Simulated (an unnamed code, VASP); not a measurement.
Two plane-wave programs on Nb

File INCAR:

```
SYSTEM = Nb
PREC     = Accurate       ! precision mode
ENCUT    = 520            ! plane-wave cutoff, eV
EDIFF    = 1E-6           ! SCF threshold, eV
ISMEAR   = -1             ! smearing method
SIGMA    = 0.1            ! smearing width, eV
LREAL    = .FALSE.        ! projectors in reciprocal space
LASPH    = .TRUE.         ! aspherical terms in the spheres
NELM     = 80             ! most SCF steps
ALGO     = Normal         ! electronic algorithm
ISIF     = 2              ! what is computed and relaxed
LWAVE    = .FALSE.        ! write WAVECAR
LCHARG   = .FALSE.        ! write CHGCAR
GGA      = CA             ! functional
NBANDS   = 12             ! bands
```

KPOINTS

```
Automatic mesh
0
G
  22 22 22
  0 0 0
```

The input POSCAR:

```
Nb
1.0
   -1.5786189546      1.5786189546      1.5786189546
    1.5786189546     -1.5786189546      1.5786189546
    1.5786189546      1.5786189546     -1.5786189546
Nb
1
Direct
    0.0000000000      0.0000000000      0.0000000000
```

Input for the unnamed code:

```yaml
crystal:
  lattice:
    - [-1.5786189546, 1.5786189546, 1.5786189546]
    - [1.5786189546, -1.5786189546, 1.5786189546]
    - [1.5786189546, 1.5786189546, -1.5786189546]
  atoms:
    - { symbol: Nb, position: [0.0, 0.0, 0.0] }
hamiltonian:
  xc: lda
  pseudopotentials:
    kind: paw
    paw:
      Nb: "pseudopotentials/Nb.paw"
basis:
  ecutwfc: 420
  fft_grid_basis: typed
kpoints:
  mp_grid: { grid: [22, 22, 22], shift: [0, 0, 0] }
magnetization:
  spin_polarized: false
scf:
  occupations: { method: fermi_dirac, width: 0.1 }
output:
  stress: true
```

Alike in both runs: task single point; functional LDA; k mesh 22 × 22 × 22; occupations fermi-dirac, width 0.1 eV; no spin polarisation.

|  | VASP | unnamed code |
| --- | --- | --- |
| version | VASP 6.6.1 | unnamed code |
| potentials or method | VASP PAW LDA potentials, release 64 (Nb_sv), cutoff 520 eV | plane waves (420 eV) with PAW, scalar-relativistic |
| valence electrons in the cell | 13 | 13 |

The unnamed code gave:

| Quantity | Value |
| --- | --- |
| pressure (GPa) | 18.9 |

Task: Which values does VASP return?

Result: Pressure (GPa): 18.8.

LDA's correlation is that of Perdew and Zunger in VASP and of Perdew and Wang (1992) in the unnamed code.
